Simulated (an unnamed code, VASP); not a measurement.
**BN in VASP and in the unnamed code**

```
CELL_PARAMETERS angstrom
0.00000 1.77396 1.80483
1.77396 0.00000 1.80483
1.77396 1.77396 0.00000
ATOMIC_POSITIONS crystal
B 0.00000 0.00000 0.00000
N 0.25000 0.25000 0.25000
```

Change from the starting cell: biaxial_xy strain -1.7%.

Alike in both runs: task single point; functional r2SCAN; k mesh 12 × 12 × 12; no spin polarisation.

|  | VASP | unnamed code |
| --- | --- | --- |
| version | VASP 6.6.1 | unnamed code |
| potentials or method | VASP PAW PBE potentials, release 64 (B_h, N_h) | plane waves, PAW |
| plane-wave cutoff (eV) | 1460 | 500 |
| occupations | gaussian, width 0.01 eV | fixed |
| valence electrons in the cell | 8 | 8 |

|  | VASP | unnamed code | unnamed code less VASP |
| --- | --- | --- | --- |
| gap on the k mesh at the Fermi level (eV) | 4.88 | 4.88 | +0.005 |
| pressure (GPa) | 13.9 | 14.4 | +0.52 |
| traceless stress, the component that is largest in VASP (GPa) | -7.92 | -7.89 | +0.021 |

VASP's potentials were made for PBE, not for r2SCAN.
